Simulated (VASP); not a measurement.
# Pd: single point with LDA

Pd:

```
CELL_PARAMETERS angstrom
2.68931 0.00000 0.00000
-1.34466 2.32901 0.00000
0.00000 0.00000 4.53643
ATOMIC_POSITIONS crystal
Pd 0.33333 0.66667 0.25000
Pd 0.66667 0.33333 0.75000
```

This isn't the form of Pd at room conditions, which is fcc.

| Property | Result |
| --- | --- |
| Program | VASP 6.6.1 |
| Task | single point |
| Functional | LDA |
| Potentials or basis | VASP PAW LDA potentials, release 64 (Pd) |
| Cutoff | 520 eV |
| k mesh | 18 × 18 × 10 |
| Occupations | gaussian, width 0.05 eV |
| Spin | no spin polarisation |
| Dipole correction | no |
| Further INCAR settings | ALGO = Normal; EDIFF = 1e-07; NBANDS = 17 |

The pressure is 0.3 GPa and the band gap on the k mesh is zero (bands 10 and 11 overlap by 0.99 eV).

Stress tensor (GPa, compression positive):
```
0.35 0.00 0.00
0.00 0.35 0.00
0.00 0.00 0.14
```

Levels at points of the mesh, in eV from the Fermi level:
| k point | band 7 | band 8 | band 9 | band 10 | band 11 | band 12 | band 13 | band 14 |
| --- | --- | --- | --- | --- | --- | --- | --- | --- |
| (0.00, 0.00, 0.00) | -2.59 | -1.71 | -1.71 | -0.23 | -0.23 | 0.58 | 7.06 | 17.23 |
| (0.50, 0.00, 0.00) | -1.91 | 0.03 | 0.07 | 0.27 | 2.68 | 4.72 | 9.81 | 10.07 |
| (0.00, 0.00, 0.50) | -2.98 | -2.98 | -0.73 | -0.73 | -0.73 | -0.73 | 14.09 | 14.09 |
| (0.50, 0.00, 0.50) | -0.52 | -0.52 | 0.19 | 0.19 | 2.61 | 2.61 | 8.58 | 8.58 |

Wall time 54 s on 1 thread of Intel(R) Xeon(R) Platinum 8488C (Sapphire Rapids), with other jobs on the host, peak memory 0.2 GiB.
